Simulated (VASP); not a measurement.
A run of VASP 6.6.1 is set up as follows.

Contents of INCAR:

```
  ALGO = Normal
  EDIFF = 1E-7
  EDIFFG = -0.01
  ENCUT = 600
  GGA = PS
  GGA_COMPAT = F
  IBRION = 2
  ISIF = 3
  ISMEAR = -1
  IVDW = 13
  LASPH = T
  LCHARG = F
  LREAL = F
  LWAVE = F
  NELM = 120
  NELMIN = 4
  NSW = 80
  PREC = Accurate
  SIGMA = 0.05
```

Contents of KPOINTS:

```
k-points
0
Gamma
  10 10 10
```

POSCAR

```
NbC
1.0
    0.0000000000      2.2345500000      2.2345500000
    2.2345500000      0.0000000000      2.2345500000
    2.2345500000      2.2345500000      0.0000000000
Nb C
1 1
Direct
    0.0000000000      0.0000000000      0.0000000000
    0.5000000000      0.5000000000      0.5000000000
```

Potentials or basis: VASP PAW PBE potentials, release 64 (Nb_sv, C).

Run with:

```sh
$ cat potpaw_PBE.64/Nb_sv/POTCAR potpaw_PBE.64/C/POTCAR > POTCAR
$ mpirun -np 1 vasp_std > vasp.out
```

Task: Predict the space group after relaxing (to 0.05 Å).

Result: Fm-3m (No. 225).

Task: Predict the relaxed volume.

Result: 10.90 Å³/atom.

Step by step:
```csv
step,energy change (eV),largest force (eV/Å),pressure (GPa),volume (Å³)
1,0.0000,0.0000,-7.49,22.32
2,0.0508,0.0000,19.15,20.67
3,-0.0127,0.0000,-0.14,21.79
```

Caveat: the PAW data sets were made with another functional, which shifts forces and pressure a little; pairwise dispersion overbinds metals, which lowers pressure and volume.

Timing: the PBEsol+D4 cell relaxation behind this (2 atoms in its input) needed 29 s of wall time on one MPI rank of Intel Xeon 6975P-C (Granite Rapids). The host was shared with other jobs.
